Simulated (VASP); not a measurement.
# GaSe (P6_3/mmc) in VASP: single point with r2SCAN+rVV10

Aim: the single point of GaSe with r2SCAN+rVV10.

Everything below comes from runs of VASP 6.6.1. Logs are shortened: lines on timing, memory, paths and dates and some standing lists are left out, and cuts for length are marked.

### Step 1. The cell of the first run

The structure is hexagonal, space group P6_3/mmc (No. 194). Conventional cell: a = 3.754 Å, b = 3.754 Å, c = 16.114 Å, α = 90.00°, β = 90.00°, γ = 120.00°. Within 3.2 Å of Ga (site symmetry 3m) lie 1 Ga at 2.43 Å and 3 Se at 2.46 Å. Se (site symmetry 3m) has 3 Ga at 2.46 Å within 3.2 Å.

### Step 2. Single point, r2SCAN+rVV10

Contents of POSCAR:

```
GaSe
1.0
    3.7535241568      0.0000000000      0.0000000000
   -1.8767620784      3.2506472735      0.0000000000
    0.0000000000      0.0000000000     16.1143200315
Ga Se
4 4
Direct
    0.3333333333      0.6666666667      0.1745345898
    0.6666666667      0.3333333333      0.6745345898
    0.3333333333      0.6666666667      0.3254654102
    0.6666666667      0.3333333333      0.8254654102
    0.3333333333      0.6666666667      0.6026658878
    0.6666666667      0.3333333333      0.1026658878
    0.3333333333      0.6666666667      0.8973341122
    0.6666666667      0.3333333333      0.3973341122
```

Contents of INCAR.step1:

```
ALGO = Normal ; EDIFF = 1E-5
ENCUT = 550 ; GGA = PE
GGA_COMPAT = F ; ISMEAR = -1
LASPH = T ; LCHARG = F
LREAL = F ; LWAVE = T
NBANDS = 48 ; NELM = 120
PREC = Accurate ; SIGMA = 0.02
```

Contents of INCAR.step2:

```
ALGO = Normal ; BPARAM = 11.95
CPARAM = 0.0093 ; EDIFF = 1E-6
ENCUT = 550 ; GGA_COMPAT = F
ISIF = 2 ; ISMEAR = -1
ISTART = 1 ; IVDW_NL = 2
LASPH = T ; LCHARG = F
LMIXTAU = T ; LREAL = F
LUSE_VDW = T ; LWAVE = F
METAGGA = R2SCAN ; NBANDS = 48
NELM = 120 ; PREC = Accurate
SIGMA = 0.02
```

Contents of KPOINTS:

```
k-points
0
Gamma
  12 12 2
```

Potentials or basis: VASP PAW PBE potentials, release 64 (Ga_d, Se).

The run is started by

```sh
$ cat potpaw_PBE.64/Ga_d/POTCAR potpaw_PBE.64/Se/POTCAR > POTCAR
$ cp INCAR.step1 INCAR
$ mpirun -np 1 vasp_std > vasp.out
$ cp INCAR.step2 INCAR
$ mpirun -np 1 vasp_std > vasp.out
```

OUTCAR:

```text
BPARAM = 11.95
   EDIFF = 1E-6
   ENCUT = 550
   ISIF = 2
   ISMEAR = -1
   ISTART = 1
   IVDW_NL = 2
   LASPH = T
   LREAL = F
   METAGGA = R2SCAN
   NELM = 120
   PREC = Accurate

 ion  position               nearest neighbor table
   1  0.333  0.667  0.175-   3 2.43   6 2.46   6 2.46   6 2.46
   2  0.667  0.333  0.675-   4 2.43   5 2.46   5 2.46   5 2.46
   3  0.333  0.667  0.325-   1 2.43   8 2.46   8 2.46   8 2.46
   4  0.667  0.333  0.825-   2 2.43   7 2.46   7 2.46   7 2.46
   5  0.333  0.667  0.603-   2 2.46   2 2.46   2 2.46
   6  0.667  0.333  0.103-   1 2.46   1 2.46   1 2.46
   7  0.333  0.667  0.897-   4 2.46   4 2.46   4 2.46
   8  0.667  0.333  0.397-   3 2.46   3 2.46   3 2.46

  LATTYP: Found a hexagonal cell.
 ALAT       =     3.7535241568
 C/A-ratio  =     4.2931174433

  Lattice vectors:

 A1 = (   3.7535241568,   0.0000000000,   0.0000000000)
 A2 = (  -1.8767620784,   3.2506472735,   0.0000000000)
 A3 = (   0.0000000000,   0.0000000000,  16.1143200315)

Analysis of symmetry for initial positions (statically):
=====================================================================
 Subroutine PRICEL returns:
 Original cell was already a primitive cell.

 Routine SETGRP: Setting up the symmetry group for a
 hexagonal supercell.

 Subroutine GETGRP returns: Found 24 space group operations
 (whereof 12 operations were pure point group operations)
 out of a pool of 24 trial point group operations.

The static configuration has the point symmetry D_3d.
 The point group associated with its full space group is D_6h.

Analysis of symmetry for dynamics (positions and initial velocities):
=====================================================================
 Subroutine PRICEL returns:
 Original cell was already a primitive cell.

 Routine SETGRP: Setting up the symmetry group for a
 hexagonal supercell.

 Subroutine GETGRP returns: Found 24 space group operations
 (whereof 12 operations were pure point group operations)
 out of a pool of 24 trial point group operations.

The dynamic configuration has the point symmetry D_3d.
 The point group associated with its full space group is D_6h.

 Subroutine INISYM returns: Found 24 space group operations
 (whereof 12 operations are pure point group operations),
 and found     1 'primitive' translations

----------------------------------------------------------------------------------------

                                     Primitive cell

  volume of cell :     196.6170

  direct lattice vectors                    reciprocal lattice vectors
     3.753524157  0.000000000  0.000000000     0.266416295  0.153815520  0.000000000
    -1.876762078  3.250647273  0.000000000     0.000000000  0.307631040  0.000000000
     0.000000000  0.000000000 16.114320032     0.000000000  0.000000000  0.062056605

  length of vectors
     3.753524157  3.753524157 16.114320032     0.307631040  0.307631040  0.062056605

  position of ions in fractional coordinates (direct lattice)
     0.333333333  0.666666667  0.174534590
     0.666666667  0.333333333  0.674534590
     0.333333333  0.666666667  0.325465410
     0.666666667  0.333333333  0.825465410
     0.333333333  0.666666667  0.602665888
     0.666666667  0.333333333  0.102665888
     0.333333333  0.666666667  0.897334112
     0.666666667  0.333333333  0.397334112

  ion indices of the primitive-cell ions
   primitive index   ion index
                 1           1
                 2           2
                 3           3
                 4           4
                 5           5
                 6           6
                 7           7
                 8           8

----------------------------------------------------------------------------------------

 KPOINTS: k-points

Automatic generation of k-mesh.
 Grid dimensions read from file:
 generate k-points for:   12   12    2

 Generating k-lattice:

  Cartesian coordinates                     Fractional coordinates (reciprocal lattice)
     0.022201358  0.012817960  0.000000000     0.083333333  0.000000000  0.000000000
     0.000000000  0.025635920  0.000000000     0.000000000  0.083333333  0.000000000
     0.000000000  0.000000000  0.031028303     0.000000000  0.000000000  0.500000000

  Length of vectors
     0.025635920  0.025635920  0.031028303

  Shift w.r.t. Gamma in fractional coordinates (k-lattice)
     0.000000000  0.000000000  0.000000000

 Subroutine IBZKPT returns following result:
 ===========================================

 Found     38 irreducible k-points:

 Following reciprocal coordinates:
            Coordinates               Weight
  0.000000  0.000000  0.000000      1.000000
  0.083333  0.000000  0.000000      6.000000
  0.166667  0.000000  0.000000      6.000000
  0.250000  0.000000  0.000000      6.000000
  0.333333  0.000000  0.000000      6.000000
  0.416667 -0.000000  0.000000      6.000000
[... 16 lines left out ...]
  0.250000  0.000000  0.500000      6.000000
  0.333333  0.000000  0.500000      6.000000
 [... further k-points ...]
   k-points           NKPTS =     38   k-points in BZ     NKDIM =     38   number of bands    NBANDS=     48
   number of dos      NEDOS =    301   number of ions     NIONS =      8
   total plane-waves  NPLWV = 113400
   dimension x,y,z NGX =    30 NGY =   30 NGZ =  126
   dimension x,y,z NGXF=    60 NGYF=   60 NGZF=  252
   ions per type =               4   4
   NGX,Y,Z   is equivalent  to a cutoff of  13.29, 13.29, 13.00 a.u.
   NGXF,Y,Z  is equivalent  to a cutoff of  26.57, 26.57, 26.00 a.u.
 SYSTEM =  unknown system
   PREC   = accura    normal or accurate (medium, high low for compatibility)
   ISTART =      1    job   : 0-new  1-cont  2-samecut
   ICHARG =      0    charge: 1-file 2-atom 10-const
   ISPIN  =      1    spin polarized calculation?
   LNONCOLLINEAR =      F non collinear calculations
   LSORBIT =      F    spin-orbit coupling
   LASPH  =      T    aspherical Exc in radial PAW
   ENCUT  =  550.0 eV  40.42 Ry    6.36 a.u.   7.18  7.18 30.81*2*pi/ulx,y,z
   NELM   =    120;   NELMIN=  2; NELMDL=  0     # of ELM steps
   EDIFF  = 0.1E-05   stopping-criterion for ELM
   LREAL  =      F    real-space projection
   EDIFFG = 0.1E-04   stopping-criterion for IOM
   NSW    =      0    number of steps for IOM
   IBRION =     -1    ionic relax: 0-MD 1-quasi-New 2-CG
   NFREE  =      0    steps in history (QN), initial steepest desc. (CG)
   ISIF   =      2    stress and relaxation
   ISYM   =      2    0-nonsym 1-usesym 2-fastsym
   POTIM  = 0.5000    time-step for ionic-motion
   TEBEG  =    0.0;   TEEND  =   0.0 temperature during run
   PSTRESS=    0.0 pullay stress
   NELECT =      76.0000    total number of electrons
   NUPDOWN=      -1.0000    fix difference up-down
   EMIN   =  10.00;   EMAX   =-10.00  energy-range for DOS
   EFERMI =   0.00;   METHOD = LEGACY
   ISMEAR =    -1;   SIGMA  =   0.02  broadening in eV -4-tet -1-fermi 0-gaus
   EFERMI_NEDOS =   21; number of points for ismear=-14 and -15
   IALGO  =     38    algorithm
   IMIX   =      4    mixing-type and parameters
     AMIX     =   0.40;   BMIX     =  1.00
     AMIX_MAG =   1.60;   BMIX_MAG =  1.00
  volume/ion in A,a.u.               =      24.58       165.85
  Fermi-wavevector in a.u.,A,eV,Ry     =   1.192538  2.253571 19.349494  1.422148
  Thomas-Fermi vector in A             =   2.328574
   LORBIT       =      0    0 simple, 1 ext, 2 COOP (PROOUT), +10 PAW based schemes
   METAGGA = R2SCAN    functional components
   LHFCALC =     F    Hartree Fock is set to
   AEXX    =    0.0000 exact exchange contribution
   IVDW_NL    =     2    kernel type
   BPARAM     =11.9500
   IVDW    =     0    specifies the selected vdW correction
   LEPSILON=     F    determine dielectric tensor
   LRPA    =     F    only Hartree local field effects (RPA)
 non-spin polarized calculation
  energy-cutoff  :      550.00
  volume of cell :      196.62
 maximum number of plane-waves:      5811
 NGX is ok and might be reduce to    30

 number of electron      76.0000022 magnetization

 Free energy of the ion-electron system (eV)
  ---------------------------------------------------
  ext. energy  EPLUGINS =         0.00000000
  ---------------------------------------------------
  free energy    TOTEN  =      -106.16049594 eV

  energy without entropy =     -106.16049594  energy(sigma->0) =     -106.16049594

 E-fermi :   3.5080     XC(G=0):  -9.9073

 val. band max:        3.1053115468   @ k =   0.0000   0.0000   0.0000
 cond. band min:       4.5419958038   @ k =   0.0000   0.0000   0.0000
 fundamental gap:      1.4366842571
 Fermi energy:         3.5080282169

 k-point     1 :       0.0000    0.0000    0.0000
  band No.  band energies     occupation
      1     -12.5151      2.00000
      2     -12.5137      2.00000
      3     -12.3820      2.00000
      4     -12.3820      2.00000
      5     -12.3819      2.00000
      6     -12.3819      2.00000
[... 40 lines left out ...]
     47       8.8381      0.00000
     48       8.8382      0.00000

 k-point     2 :       0.0833    0.0000    0.0000
  band No.  band energies     occupation
      1     -12.5177      2.00000
      2     -12.5157      2.00000
      3     -12.4079      2.00000
      4     -12.4043      2.00000
      5     -12.3809      2.00000
      6     -12.3808      2.00000
[... 40 lines left out ...]
     47       8.5508      0.00000
     48       8.8126      0.00000

 k-point     3 :       0.1667    0.0000    0.0000
  band No.  band energies     occupation
      1     -12.5323      2.00000
      2     -12.5274      2.00000
      3     -12.4492      2.00000
      4     -12.4440      2.00000
      5     -12.4190      2.00000
      6     -12.4077      2.00000
[... 1060 lines left out ...]
     47       8.2179      0.00000
     48       8.2179      0.00000

 k-point    24 :       0.3333    0.0000    0.5000
  band No.  band energies     occupation
      1     -12.5972      2.00000
      2     -12.5972      2.00000
      3     -12.5122      2.00000
      4     -12.5122      2.00000
      5     -12.4683      2.00000
      6     -12.4683      2.00000
[... 40 lines left out ...]
     47       8.0912      0.00000
     48       8.0912      0.00000

 [... further k-points ...]

------------------------ aborting loop because EDIFF is reached ----------------------------------------

  FORCE on cell =-STRESS in cart. coord.  units (eV):
  Direction    XX          YY          ZZ          XY          YZ          ZX
  --------------------------------------------------------------------------------------
  -------------------------------------------------------------------------------------
  Total        0.2046337      0.2046337      0.1453522      0.0000000     -0.0000000      0.0000000
  in kB        1.6675033      1.6675033      1.1844345      0.0000000     -0.0000000      0.0000000
  external PRESSURE =       1.5064804 kB  Pullay stress =       0.0000000 kB

 VOLUME and BASIS-vectors are now :
 -----------------------------------------------------------------------------
  energy-cutoff  :      550.00
  volume of cell :      196.62
      direct lattice vectors                 reciprocal lattice vectors
     3.753524157  0.000000000  0.000000000     0.266416295  0.153815520  0.000000000
    -1.876762078  3.250647273  0.000000000     0.000000000  0.307631040  0.000000000
     0.000000000  0.000000000 16.114320032     0.000000000  0.000000000  0.062056605

 POSITION                                       TOTAL-FORCE (eV/Angst)
 -----------------------------------------------------------------------------------
     -0.00000      2.16710      2.81251        -0.000000     -0.000000      0.032661
      1.87676      1.08355     10.86967         0.000000     -0.000000      0.032661
     -0.00000      2.16710      5.24465        -0.000000      0.000000     -0.032661
      1.87676      1.08355     13.30181        -0.000000      0.000000     -0.032661
     -0.00000      2.16710      9.71155         0.000000      0.000000     -0.029561
      1.87676      1.08355      1.65439        -0.000000     -0.000000     -0.029561
     -0.00000      2.16710     14.45993         0.000000      0.000000      0.029561
      1.87676      1.08355      6.40277        -0.000000     -0.000000      0.029561
 -----------------------------------------------------------------------------------
    total drift:                               -0.000000      0.000000      0.000000

  FREE ENERGIE OF THE ION-ELECTRON SYSTEM (eV)
  ---------------------------------------------------
  free  energy   TOTEN  =      -106.1604959408 eV

  energy  without entropy=     -106.1604959408  energy(sigma->0) =     -106.16049594
```

Run time: 77 min. Hardware: 1 thread of Oxide Virtual Turin-like, shared host; peak memory 0.93 GiB.

What came out:

```
Free energy            : -106.1605 eV
Pressure               : 0.2 GPa
Largest force          : 0.033 eV/Å
Band gap on the k mesh : 1.44 eV
```

Forces on the atoms (eV/Å):
```
Ga   0.000  0.000  0.033
Ga   0.000  0.000  0.033
Ga   0.000  0.000 -0.033
Ga   0.000  0.000 -0.033
Se   0.000  0.000 -0.030
Se   0.000  0.000 -0.030
Se   0.000  0.000  0.030
Se   0.000  0.000  0.030
```

Caveat: the PAW data sets were made with another functional, which shifts forces and pressure a little. A k mesh can miss the band edges.
